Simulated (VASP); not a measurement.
# WSeS in VASP: single point with PBEsol+D3(BJ)

Aim: the single point of WSeS with PBEsol+D3(BJ).

Everything below comes from runs of VASP 6.6.1. Logs are shortened: lines on timing, memory, paths and dates and some standing lists are left out, and cuts for length are marked.

### 1 The cell of the first run

The cell holds a slab with vacuum, 3 atoms: a = 3.228 Å, b = 3.228 Å, c = 24.520 Å, α = 90.00°, β = 90.00°, γ = 120.00°.

### 2 Single point, PBEsol+D3(BJ)

Input file INCAR:

```
  PREC = Accurate
  ENCUT = 400
  EDIFF = 1E-6
  ISMEAR = 0
  SIGMA = 0.04
  LREAL = False
  LASPH = True
  NELM = 120
  ALGO = Normal
  ISIF = 2
  LWAVE = False
  LCHARG = False
  LDIPOL = True
  IDIPOL = 3
  DIPOL = 0.5 0.5 0.619
  GGA = PS
  IVDW = 12
  NBANDS = 20
  GGA_COMPAT = False
  NELMDL = -8
```

Input file KPOINTS:

```
Automatic mesh
0
Gamma
  12 12 1
```

Input file POSCAR:

```
WSeS
1.0
    3.2277828054      0.0000000000      0.0000000000
   -1.6138914027      2.7953419074      0.0000000000
    0.0000000000      0.0000000000     24.5200000000
S W Se
1 1 1
Direct
    0.3333333333      0.6666666667      0.5545709177
    0.6666666667      0.3333333333      0.6165088152
    0.3333333333      0.6666666667      0.6856191032
```

Potentials or basis: VASP PAW PBE potentials, release 64 (S, W_sv, Se).

The run is started by

```console
$ cat potpaw_PBE.64/S/POTCAR potpaw_PBE.64/W_sv/POTCAR potpaw_PBE.64/Se/POTCAR > POTCAR
$ mpirun -np 1 vasp_std > vasp.out
```

OUTCAR:

```text
PREC = Accurate
   ENCUT = 400
   EDIFF = 1E-6
   ISMEAR = 0
   LREAL = False
   LASPH = True
   NELM = 120
   ISIF = 2
   GGA = PS
   IVDW = 12
   NELMDL = -8
 IVDW          = 12

 ion  position               nearest neighbor table
   1  0.333  0.667  0.555-   2 2.40   2 2.40   2 2.40
   2  0.667  0.333  0.617-   1 2.40   1 2.40   1 2.40   3 2.52   3 2.52   3 2.52
   3  0.333  0.667  0.686-   2 2.52   2 2.52   2 2.52

  LATTYP: Found a hexagonal cell.
 ALAT       =     3.2277828054
 C/A-ratio  =     7.5965458267

  Lattice vectors:

 A1 = (   3.2277828054,   0.0000000000,   0.0000000000)
 A2 = (  -1.6138914027,   2.7953419074,   0.0000000000)
 A3 = (   0.0000000000,   0.0000000000,  24.5200000000)

Analysis of symmetry for initial positions (statically):
=====================================================================
 Subroutine PRICEL returns:
 Original cell was already a primitive cell.

 Routine SETGRP: Setting up the symmetry group for a
 hexagonal supercell.

 Subroutine GETGRP returns: Found  6 space group operations
 (whereof  6 operations were pure point group operations)
 out of a pool of 24 trial point group operations.

The static configuration has the point symmetry C_3v.

Analysis of symmetry for dynamics (positions and initial velocities):
=====================================================================
 Subroutine PRICEL returns:
 Original cell was already a primitive cell.

 Routine SETGRP: Setting up the symmetry group for a
 hexagonal supercell.

 Subroutine GETGRP returns: Found  6 space group operations
 (whereof  6 operations were pure point group operations)
 out of a pool of 24 trial point group operations.

The dynamic configuration has the point symmetry C_3v.

 Subroutine INISYM returns: Found  6 space group operations
 (whereof  6 operations are pure point group operations),
 and found     1 'primitive' translations

----------------------------------------------------------------------------------------

                                     Primitive cell

  volume of cell :     221.2380

  direct lattice vectors                    reciprocal lattice vectors
     3.227782805  0.000000000  0.000000000     0.309810189  0.178868996  0.000000000
    -1.613891403  2.795341907  0.000000000     0.000000000  0.357737992  0.000000000
     0.000000000  0.000000000 24.520000000     0.000000000  0.000000000  0.040783034

  length of vectors
     3.227782805  3.227782805 24.520000000     0.357737992  0.357737992  0.040783034

  position of ions in fractional coordinates (direct lattice)
     0.333333333  0.666666667  0.554570918
     0.666666667  0.333333333  0.616508815
     0.333333333  0.666666667  0.685619103

  ion indices of the primitive-cell ions
   primitive index   ion index
                 1           1
                 2           2
                 3           3

----------------------------------------------------------------------------------------

 KPOINTS: Automatic mesh

Automatic generation of k-mesh.
 Grid dimensions read from file:
 generate k-points for:   12   12    1

 Generating k-lattice:

  Cartesian coordinates                     Fractional coordinates (reciprocal lattice)
     0.025817516  0.014905750  0.000000000     0.083333333  0.000000000  0.000000000
     0.000000000  0.029811499  0.000000000     0.000000000  0.083333333  0.000000000
     0.000000000  0.000000000  0.040783034     0.000000000  0.000000000  1.000000000

  Length of vectors
     0.029811499  0.029811499  0.040783034

  Shift w.r.t. Gamma in fractional coordinates (k-lattice)
     0.000000000  0.000000000  0.000000000

 Subroutine IBZKPT returns following result:
 ===========================================

 Found     19 irreducible k-points:

 Following reciprocal coordinates:
            Coordinates               Weight
  0.000000  0.000000  0.000000      1.000000
  0.083333 -0.000000  0.000000      6.000000
  0.166667  0.000000  0.000000      6.000000
  0.250000 -0.000000  0.000000      6.000000
  0.333333 -0.000000  0.000000      6.000000
  0.416667 -0.000000  0.000000      6.000000
[... 11 lines left out ...]
  0.333333  0.250000  0.000000     12.000000
  0.333333  0.333333  0.000000      2.000000
   k-points           NKPTS =     19   k-points in BZ     NKDIM =     19   number of bands    NBANDS=     20
   number of dos      NEDOS =    301   number of ions     NIONS =      3
   total plane-waves  NPLWV =  92160
   dimension x,y,z NGX =    24 NGY =   24 NGZ =  160
   dimension x,y,z NGXF=    48 NGYF=   48 NGZF=  320
   ions per type =               1   1   1
   NGX,Y,Z   is equivalent  to a cutoff of  12.36, 12.36, 10.85 a.u.
   NGXF,Y,Z  is equivalent  to a cutoff of  24.72, 24.72, 21.70 a.u.
 SYSTEM =  unknown system
   PREC   = accura    normal or accurate (medium, high low for compatibility)
   ISTART =      0    job   : 0-new  1-cont  2-samecut
   ICHARG =      2    charge: 1-file 2-atom 10-const
   ISPIN  =      1    spin polarized calculation?
   LNONCOLLINEAR =      F non collinear calculations
   LSORBIT =      F    spin-orbit coupling
   LASPH  =      T    aspherical Exc in radial PAW
   ENCUT  =  400.0 eV  29.40 Ry    5.42 a.u.   5.26  5.26 39.99*2*pi/ulx,y,z
   NELM   =    120;   NELMIN=  2; NELMDL= -8     # of ELM steps
   EDIFF  = 0.1E-05   stopping-criterion for ELM
   LREAL  =      F    real-space projection
   EDIFFG = 0.1E-04   stopping-criterion for IOM
   NSW    =      0    number of steps for IOM
   IBRION =     -1    ionic relax: 0-MD 1-quasi-New 2-CG
   NFREE  =      0    steps in history (QN), initial steepest desc. (CG)
   ISIF   =      2    stress and relaxation
   ISYM   =      2    0-nonsym 1-usesym 2-fastsym
   POTIM  = 0.5000    time-step for ionic-motion
   TEBEG  =    0.0;   TEEND  =   0.0 temperature during run
   PSTRESS=    0.0 pullay stress
   NELECT =      26.0000    total number of electrons
   NUPDOWN=      -1.0000    fix difference up-down
   EMIN   =  10.00;   EMAX   =-10.00  energy-range for DOS
   EFERMI =   0.00;   METHOD = LEGACY
   ISMEAR =     0;   SIGMA  =   0.04  broadening in eV -4-tet -1-fermi 0-gaus
   EFERMI_NEDOS =   21; number of points for ismear=-14 and -15
   IALGO  =     38    algorithm
   IMIX   =      4    mixing-type and parameters
     AMIX     =   0.40;   BMIX     =  1.00
     AMIX_MAG =   1.60;   BMIX_MAG =  1.00
  volume/ion in A,a.u.               =      73.75       497.66
  Fermi-wavevector in a.u.,A,eV,Ry     =   0.801886  1.515345  8.748837  0.643021
  Thomas-Fermi vector in A             =   1.909459
   LORBIT       =      0    0 simple, 1 ext, 2 COOP (PROOUT), +10 PAW based schemes
   GGA     = PS    functional components
   LHFCALC =     F    Hartree Fock is set to
   AEXX    =    0.0000 exact exchange contribution
   IVDW    =    12    specifies the selected vdW correction
   LEPSILON=     F    determine dielectric tensor
   LRPA    =     F    only Hartree local field effects (RPA)
 non-spin polarized calculation
 Gauss-broadening in eV      SIGMA  =   0.04
  energy-cutoff  :      400.00
  volume of cell :      221.24
 maximum number of plane-waves:      4042
 NGX is ok and might be reduce to    24
   NGX = 11   NGY = 11   NGZ = 79

 dipolmoment           0.000000      0.000000      0.000018 electrons x Angstroem

 number of electron      26.0000003 magnetization

 dipolmoment           0.000000      0.000000     -0.033567 electrons x Angstroem

 Free energy of the ion-electron system (eV)
  ---------------------------------------------------
  ext. energy  EPLUGINS =         0.00000000
  ---------------------------------------------------
  free energy    TOTEN  =       -24.20868416 eV

  energy without entropy =      -24.20868416  energy(sigma->0) =      -24.20868416

 E-fermi :  -2.1555     XC(G=0):  -3.2316

 val. band max:       -2.4715403258   @ k =   0.3333   0.3333   0.0000
 cond. band min:      -0.7425510025   @ k =   0.3333   0.3333   0.0000
 fundamental gap:      1.7289893232
 Fermi energy:        -2.1555008651

 k-point     1 :       0.0000    0.0000    0.0000
  band No.  band energies     occupation
      1     -76.3750      2.00000
      2     -40.6353      2.00000
      3     -40.4845      2.00000
      4     -40.4845      2.00000
      5     -17.3408      2.00000
      6     -15.7471      2.00000
[... 12 lines left out ...]
     19       2.7690      0.00000
     20       3.0300      0.00000

 k-point     2 :       0.0833   -0.0000    0.0000
  band No.  band energies     occupation
      1     -76.3741      2.00000
      2     -40.6317      2.00000
      3     -40.5044      2.00000
      4     -40.4891      2.00000
      5     -17.2290      2.00000
      6     -15.6984      2.00000
[... 12 lines left out ...]
     19       3.0640      0.00000
     20       3.1683      0.00000

 k-point     3 :       0.1667    0.0000    0.0000
  band No.  band energies     occupation
      1     -76.3716      2.00000
      2     -40.6216      2.00000
      3     -40.5584      2.00000
      4     -40.5018      2.00000
      5     -16.9090      2.00000
      6     -15.5602      2.00000
[... 12 lines left out ...]
     19       3.5411      0.00000
     20       3.5887      0.00000

 k-point     4 :       0.2500   -0.0000    0.0000
  band No.  band energies     occupation
      1     -76.3681      2.00000
      2     -40.6313      2.00000
      3     -40.6078      2.00000
      4     -40.5189      2.00000
      5     -16.4291      2.00000
      6     -15.3567      2.00000
[... 314 lines left out ...]
 k-point    18 :       0.3333    0.2500    0.0000
  band No.  band energies     occupation
      1     -76.3599      2.00000
      2     -40.7246      2.00000
      3     -40.6370      2.00000
      4     -40.5751      2.00000
      5     -14.9923      2.00000
      6     -14.7476      2.00000
[... 12 lines left out ...]
     19       5.0406      0.00000
     20       6.4130      0.00000

 k-point    19 :       0.3333    0.3333    0.0000
  band No.  band energies     occupation
      1     -76.3595      2.00000
      2     -40.7022      2.00000
      3     -40.6716      2.00000
      4     -40.5732      2.00000
      5     -14.8991      2.00000
      6     -14.7004      2.00000
[... 12 lines left out ...]
     19       4.3717      0.00000
     20       6.7143      0.00000

------------------------ aborting loop because EDIFF is reached ----------------------------------------

 vacuum level on the upper side and lower side of the slab       (xc-potential included)        -0.337         0.319

 Edisp (eV)   -0.79578

 E8    (eV) :    -0.5463

  FORCE on cell =-STRESS in cart. coord.  units (eV):
  Direction    XX          YY          ZZ          XY          YZ          ZX
  --------------------------------------------------------------------------------------
  -------------------------------------------------------------------------------------
  Total      -1.20842    -1.20842     0.25911     0.00000    -0.00000    -0.00000
  in kB      -8.75120    -8.75120     1.87643     0.00000    -0.00000    -0.00000
  external pressure =       -5.21 kB  Pullay stress =        0.00 kB

 VOLUME and BASIS-vectors are now :
 -----------------------------------------------------------------------------
  energy-cutoff  :      400.00
  volume of cell :      221.24
      direct lattice vectors                 reciprocal lattice vectors
     3.227782805  0.000000000  0.000000000     0.309810189  0.178868996  0.000000000
    -1.613891403  2.795341907  0.000000000     0.000000000  0.357737992  0.000000000
     0.000000000  0.000000000 24.520000000     0.000000000  0.000000000  0.040783034

 POSITION                                       TOTAL-FORCE (eV/Angst)
 -----------------------------------------------------------------------------------
     -0.00000      1.86356     13.59808         0.000000     -0.000000     -0.100709
      1.61389      0.93178     15.11680        -0.000000     -0.000000      0.020384
     -0.00000      1.86356     16.81138         0.000000      0.000000      0.080326
 -----------------------------------------------------------------------------------
    total drift:                               -0.000000      0.000000     -0.000088

  FREE ENERGIE OF THE ION-ELECTRON SYSTEM (eV)
  ---------------------------------------------------
  free  energy   TOTEN  =       -25.0044658199 eV

  energy  without entropy=      -25.0044658199  energy(sigma->0) =      -25.00446582

 vacuum level on the upper side and lower side of the slab         2.658         3.339
```

It took 86 s on 1 thread of Intel Xeon 8481C, shared host; peak memory 0.31 GiB.

What came out:

```yaml
Free_energy: -25.0045 eV
Largest_force: 0.101 eV/Å
Band_gap_on_the_k_mesh: 1.73 eV
Dispersion_energy_per_atom: -0.265 eV
```

Forces in eV/Å, atoms in the order of the input:
```
S    0.000  0.000 -0.101
W    0.000  0.000  0.020
Se   0.000  0.000  0.080
```

Caveat: the PAW data sets were made with another functional, which shifts forces and pressure a little; spin-orbit coupling is left out, which moves the levels of the heavy elements.
